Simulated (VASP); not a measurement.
A run of VASP 6.6.1 is set up as follows.

INCAR

```
  ALGO = Normal
  DIPOL = 0.5 0.5 0.302
  EDIFF = 1E-7
  EDIFFG = -0.005
  ENCUT = 600
  GGA = PS
  IBRION = 2
  IDIPOL = 3
  ISIF = 3
  ISMEAR = -1
  LASPH = True
  LCHARG = False
  LDIPOL = True
  LREAL = False
  LWAVE = False
  NELM = 80
  NSW = 80
  PREC = Accurate
  SIGMA = 0.02
```

Contents of KPOINTS:

```
k-points
0
Gamma
  12 12 1
```

The input POSCAR:

```
PdSeO
1.0
    3.1655834627      0.0000000000      0.0000000000
   -1.5827917313      2.7414756965      0.0000000000
    0.0000000000      0.0000000000     29.7664869208
Pd O Se
1 1 1
Direct
    0.3333333333      0.6666666667      0.3108788651
    0.6666666667      0.3333333333      0.3472841539
    0.6666666667      0.3333333333      0.2488973295
```

Potentials or basis: VASP PAW PBE potentials, release 64 (Pd, O, Se).

The run is started by

```console
$ cat potpaw_PBE.64/Pd/POTCAR potpaw_PBE.64/O/POTCAR potpaw_PBE.64/Se/POTCAR > POTCAR
$ mpirun -np 1 vasp_std > vasp.out
```

Predict the relaxed cell.

a = 3.086 Å, b = 3.086 Å, c = 21.558 Å, α = 90.00°, β = 90.00°, γ = 120.00°.

What does it give for the band gap on the k mesh?

Zero (bands 11 and 12 overlap by 0.47 eV).

The path:
| step | energy change (eV) | largest force (eV/Å) | pressure (GPa) | volume (Å³) |
| --- | --- | --- | --- | --- |
| 1 | 0.0000 | 0.4424 | -0.98 | 258.32 |
| 3 | -0.0353 | 0.1117 | -0.03 | 248.86 |
| 5 | -0.0374 | 0.0850 | 0.00 | 248.04 |
| 7 | -0.0401 | 0.0449 | -0.03 | 246.65 |
| 9 | -0.0402 | 0.0284 | -0.04 | 246.70 |
| 11 | -0.0402 | 0.0076 | 0.00 | 246.33 |
| 13 | -0.0403 | 0.0068 | 0.00 | 246.29 |
| 15 | -0.0403 | 0.0174 | -0.01 | 246.14 |
| 17 | -0.0404 | 0.0216 | 0.00 | 245.85 |
| 19 | -0.0405 | 0.0409 | 0.03 | 244.57 |
| 21 | -0.0405 | 0.0366 | 0.03 | 244.41 |
| 23 | -0.0407 | 0.0305 | 0.00 | 243.69 |
| 25 | -0.0409 | 0.0354 | -0.03 | 242.24 |
| 27 | -0.0416 | 0.0510 | 0.00 | 237.76 |
| 29 | -0.0418 | 0.1832 | 0.23 | 219.86 |
| 31 | -0.0419 | 0.1825 | 0.23 | 219.37 |
| 33 | -0.0422 | 0.1803 | 0.22 | 217.15 |
| 35 | -0.0428 | 0.1916 | 0.23 | 208.26 |
| 37 | -0.0424 | 0.2187 | 0.26 | 194.40 |
| 39 | -0.0444 | 0.1802 | -0.05 | 186.59 |
| 41 | -0.0462 | 0.1104 | -0.06 | 184.71 |
| 43 | -0.0467 | 0.1693 | 0.01 | 176.32 |
| 45 | -0.0482 | 0.0506 | -0.02 | 179.61 |
| 47 | -0.0487 | 0.0206 | 0.01 | 177.75 |
| 49 | -0.0488 | 0.0087 | -0.01 | 177.87 |
| 50 | -0.0488 | 0.0005 | 0.00 | 177.80 |

Caveat: the volume moved by over 15 % at a fixed basis, so the end points are rough; the relaxation moved the vacuum too, so the length across it says nothing of the material; the PAW data sets were made with another functional, which shifts forces and pressure a little.

Time and hardware: the PBEsol cell relaxation behind this (3 atoms in its input) took 71 min on one MPI rank of Intel Xeon Platinum 8488C (Sapphire Rapids). The host was shared, so the time is rough.
